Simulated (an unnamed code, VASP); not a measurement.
One calculation of B5W3, two programs

```
CELL_PARAMETERS angstrom
-2.72599 2.72599 2.72599
2.72599 -2.72599 2.72599
2.72599 2.72599 -2.72599
ATOMIC_POSITIONS crystal
B 0.00000 0.00000 0.00000
B 0.00000 0.00000 0.50000
B 0.00000 0.50000 0.00000
B 0.50000 0.00000 0.00000
B 0.50000 0.50000 0.50000
W 0.00000 0.50000 0.50000
W 0.50000 0.50000 0.00000
W 0.50000 0.00000 0.50000
```

Change from the starting cell: species swapped into the Fe5Co3 type (Im-3m, No. 229).

Alike in both runs: functional PBE; k mesh 4 × 4 × 4; occupations gaussian, width 0.1 eV; no spin polarisation.

The unnamed code relaxed the structure, and its values are those at the end. VASP's run is a single point on that final structure, the one shown.

```csv
,VASP,unnamed code
version,VASP 6.6.1,unnamed code
potentials or method,"VASP PAW PBE potentials, release 64 (B, W_sv)","scalar-relativistic, plane waves, PAW"
plane-wave cutoff (eV),520,420
valence electrons in the cell,57,57
```

The unnamed code gave:

- gap on the k mesh at the Fermi level (eV): none
- pressure (GPa): -0.1

Task: What did VASP give for the same quantities?

Result: gap on the k mesh at the Fermi level (eV): none; pressure (GPa): 0.5.

A gap of «none» marks a metal or a gap that the smearing closes. The functional is the same, so the differences come from potentials, cutoffs and numerics.

The k mesh is coarse, so the values compare programs but aren't converged. Spin-orbit coupling is off throughout.

Cost of the runs:

- unnamed code: 8.2 s of wall time on 1 thread of an Intel Xeon 6975P-C (Granite Rapids), started by `dft run input.yaml --threads 1 --pin off --max-ram 2048MiB --backend cpu --events-out ev --progress --plain --runs-dir out`.

Each time is that of a single run on a host shared with other jobs, which can slow it. The unnamed code's time covers its whole relaxation, of 5 steps. The unnamed code was a development build. These times show the scale of the cost.
